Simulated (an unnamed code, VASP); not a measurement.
One calculation of Br, two programs

```
CELL_PARAMETERS angstrom
-1.28677 1.72000 3.57799
1.28677 -1.72000 3.57799
1.28677 1.72000 -3.57799
ATOMIC_POSITIONS crystal
Br 0.00000 0.00000 0.00000
```

Alike in both runs: task relaxation of cell and atoms; functional PBEsol; dispersion D3(BJ); k mesh 13 × 13 × 13; occupations fermi-dirac, width 0.05 eV; no spin polarisation.

|  | VASP | unnamed code |
| --- | --- | --- |
| version | VASP 6.6.1 | unnamed code |
| potentials or method | VASP PAW PBE potentials, release 64 (Br) | unnamed-code PAW |
| plane-wave cutoff (eV) | 600 | 420 |
| valence electrons in the cell | 7 | 7 |

The unnamed code gave:

| Quantity | Value |
| --- | --- |
| gap on the k mesh at the Fermi level, each at its own relaxed structure (eV) | none |
| relaxed volume (Å³/atom) | 27.69 |
| relaxed length of the cell vector where the two differ most in proportion (Å) | 3.908 |

**Question.** Which values does VASP return?

**Answer.** gap on the k mesh at the Fermi level, each at its own relaxed structure (eV): none; relaxed volume (Å³/atom): 27.71; relaxed length of the cell vector where the two differ most in proportion (Å): 3.908.

VASP's potentials were made for PBE, not for PBEsol. A gap of «none» marks a metal or a gap that the smearing closes.

Noted on the unnamed code's run: the plane-wave basis is chosen anew once the cell has moved, so the energies of steps on either side of that aren't comparable.

Time and hardware:

|  | VASP | unnamed code |
| --- | --- | --- |
| wall time | not given | 23 s |
| run on | 1 core | 2 threads |
| processor | Intel Xeon 6975P-C (Granite Rapids) | Arm Neoverse V1 |
| launch command | `mpirun -np 1 vasp_std > vasp.out` | `dft run input.yaml --threads 2 --pin off --max-ram 5632MiB --backend cpu --events-out ev --progress --plain --runs-dir out` |

Each run was timed once on a shared host, so it is rough. The unnamed code's time covers its whole relaxation, of 6 steps. The unnamed code was a development build.
